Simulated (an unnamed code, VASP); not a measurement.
**InGaO2 in VASP and in the unnamed code**

```
CELL_PARAMETERS angstrom
2.85278 0.00000 0.00000
0.00000 3.77861 0.00000
0.00000 0.00000 6.08820
ATOMIC_POSITIONS crystal
In 0.50000 0.50000 0.50000
Ga 0.00000 0.00000 0.00000
O 0.50000 0.00000 0.20982
O 0.50000 0.00000 0.79018
```

Change from the starting cell: species swapped into the AgPdO2 type (Pmmm, No. 47).

Alike in both runs: functional PBE; k mesh 16 × 12 × 8; occupations gaussian, width 0.1 eV; no spin polarisation.

The unnamed code relaxed the structure, and its values are those at the end. VASP's run is a single point on that final structure, the one shown.

```csv
,VASP,unnamed code
version,VASP 6.6.1,unnamed code
potentials or method,"VASP PAW PBE potentials, release 64 (In_d, Ga_d, O)","scalar-relativistic, plane waves, PAW"
plane-wave cutoff (eV),600,420
valence electrons in the cell,38,38
```

The unnamed code gave:

| Quantity | Value |
| --- | --- |
| gap on the k mesh at the Fermi level (eV) | none |
| pressure (GPa) | 0.0 |
| rms of the force components (eV/Å) | 0.000 |

Problem. Which values does VASP return?

Solution. gap on the k mesh at the Fermi level (eV): none; pressure (GPa): 0.2; rms of the force components (eV/Å): 0.028.

A gap of «none» marks a metal or a gap that the smearing closes.

Cost of the runs:

|  | VASP | unnamed code |
| --- | --- | --- |
| wall time | not given | 84 s |
| run on | 1 core | 1 thread |
| processor | Intel Xeon Platinum 8259CL (Skylake/Cascade Lake) | Intel Xeon 6975P-C (Granite Rapids) |
| launch command | `mpirun -np 1 vasp_std > vasp.out` | `dft run input.yaml --threads 1 --pin off --max-ram 2560MiB --backend cpu --events-out ev --progress --plain --runs-dir out` |

Each run was timed once on a host shared with other jobs, which can slow it. The unnamed code's time covers its whole relaxation, of 6 steps. The unnamed code was a development build.
